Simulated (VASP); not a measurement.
Set up this calculation in VASP 6.6.1, as the native input.

```
Task                   : single point
Functional             : PBE
Potentials or basis    : VASP PAW PBE potentials, release 64 (Ga_d, As)
Cutoff                 : 500 eV
k mesh                 : 9 × 9 × 9
Occupations            : fermi-dirac, width 0.05 eV
Spin                   : no spin polarisation
Dipole correction      : no
Further INCAR settings : ALGO = Normal; EDIFF = 1e-06; NBANDS = 16
```

The structure of GaAs lies in POSCAR:

```
GaAs
1.0
    0.0000000000      2.6777962333      2.6777962333
    2.6777962333      0.0000000000      2.6777962333
    2.6777962333      2.6777962333      0.0000000000
Ga As
1 1
Direct
    0.0000000000      0.0000000000      0.0000000000
    0.5000000000      0.5000000000      0.5000000000
```

These files were run (other wordings do the same):

INCAR

```
PREC = Accurate
ENCUT = 500
EDIFF = 1E-6
ISMEAR = -1
SIGMA = 0.05
LREAL = False
LASPH = True
NELM = 120
ALGO = Normal
ISIF = 2
LWAVE = False
LCHARG = False
GGA = PE
NBANDS = 16
GGA_COMPAT = False
```

KPOINTS

```
Automatic mesh
0
Gamma
  9 9 9
```

Potentials or basis: VASP PAW PBE potentials, release 64 (Ga_d, As).

Launch:

```sh
$ cat potpaw_PBE.64/Ga_d/POTCAR potpaw_PBE.64/As/POTCAR > POTCAR
$ mpirun -np 1 vasp_std > vasp.out
```

It gave:

The pressure is 1.6 GPa. The band gap on the k mesh is zero (bands 9 and 10 overlap by 3.10 eV).

Run time: 15 s on 1 thread of AMD EPYC 7R13 Processor (Zen 3), on a shared host, peak memory 0.14 GiB.
